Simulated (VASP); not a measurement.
Write the native input for VASP 6.6.1 that does the following.

```
Task                   : single point
Functional             : LDA
Potentials or basis    : VASP PAW LDA potentials, release 64 (Th, B)
Cutoff                 : 520 eV
k mesh                 : 10 × 10 × 10
Occupations            : gaussian, width 0.05 eV
Spin                   : no spin polarisation
Dipole correction      : no
Further INCAR settings : ALGO = Normal; EDIFF = 1e-07; NBANDS = 23
```

The structure of ThB lies in POSCAR:

```
ThB
1.0
    1.8238899432     -6.5698357108      0.0000000000
    1.8238899432      6.5698357108      0.0000000000
    0.0000000000      0.0000000000      3.1989830077
Th B
2 2
Direct
    0.8754794528      0.1245205472      0.2500000000
    0.1245205472      0.8754794528      0.7500000000
    0.5260357336      0.4739642664      0.2500000000
    0.4739642664      0.5260357336      0.7500000000
```

These files were run (other wordings do the same):

INCAR

```
PREC     = Accurate       # precision mode
ENCUT    = 520            # plane-wave cutoff, eV
EDIFF    = 1E-7           # SCF threshold, eV
ISMEAR   = 0              # smearing method
SIGMA    = 0.05           # smearing width, eV
LREAL    = False          # projectors in reciprocal space
LASPH    = True           # aspherical terms in the spheres
NELM     = 100            # most SCF steps
ALGO     = Normal         # electronic algorithm
ISIF     = 2              # what is computed and relaxed
LWAVE    = False          # write WAVECAR
LCHARG   = False          # write CHGCAR
GGA      = CA             # functional
NBANDS   = 23             # bands
```

KPOINTS

```
Automatic mesh
0
Gamma
  10 10 10
```

Potentials or basis: VASP PAW LDA potentials, release 64 (Th, B).

The run is started by

```console
$ cat potpaw_LDA.64/Th/POTCAR potpaw_LDA.64/B/POTCAR > POTCAR
$ mpirun -np 1 vasp_std > vasp.out
```

Results of the run:

| Quantity | Value |
| --- | --- |
| Pressure | 0.2 GPa |
| Largest force | 0.025 eV/Å |
| Band gap on the k mesh | zero (bands 15 and 16 overlap by 1.96 eV) |

Caveat: spin-orbit coupling is left out, which moves the levels of the heavy elements.

It took 11 min on 1 thread of Intel(R) Xeon(R) Platinum 8259CL CPU @ 2.50GHz (Skylake/Cascade Lake), on a shared host, peak memory 0.47 GiB.
